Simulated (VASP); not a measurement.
LiF:

```
Li F
1.0
     0.00000    2.04171    2.04171
     2.04171    0.00000    2.04171
     2.04171    2.04171    0.00000
Li F
1 1
Direct
  0.00000 0.00000 0.00000
  0.50000 0.50000 0.50000
```

```yaml
Program: VASP 6.6.1
Task: relaxation of cell and atoms
Functional: PBE
Dispersion: D3(BJ)
Potentials_or_basis: VASP PAW PBE potentials, release 64 (Li_sv, F)
Cutoff: 750 eV
k_mesh: 10 × 10 × 10
Occupations: gaussian, width 0.02 eV
Spin: no spin polarisation
```

At the start: pressure -4.7 GPa; volume 8.51 Å³/atom.

Q: How do energy, volume and symmetry change on relaxing?

A: Over 3 steps the energy falls by 8.9 meV/atom and the volume is 7.97 Å³/atom (-6.4 %); space group Fm-3m (No. 225, to 0.1 Å) before and after.

The path:
```tsv
step	energy change (eV)	largest force (eV/Å)	pressure (GPa)	volume (Å³)
1	0.0000	0.0000	-4.74	17.02
2	-0.0138	0.0000	-2.39	16.41
3	-0.0178	0.0000	-0.23	15.93
```

Final structure:
```
Li F
1.0
     0.00000    1.99710    1.99710
     1.99710    0.00000    1.99710
     1.99710    1.99710    0.00000
Li F
1 1
Cartesian
  0.0000 0.0000 0.0000
  1.9971 1.9971 1.9971
```

Run time: the PBE+D3(BJ) cell relaxation behind this (2 atoms in its input) took 48 s on one MPI rank of Intel Xeon 8481C. Command: `mpirun -np 1 vasp_std > vasp.out`. The host was shared with other jobs.
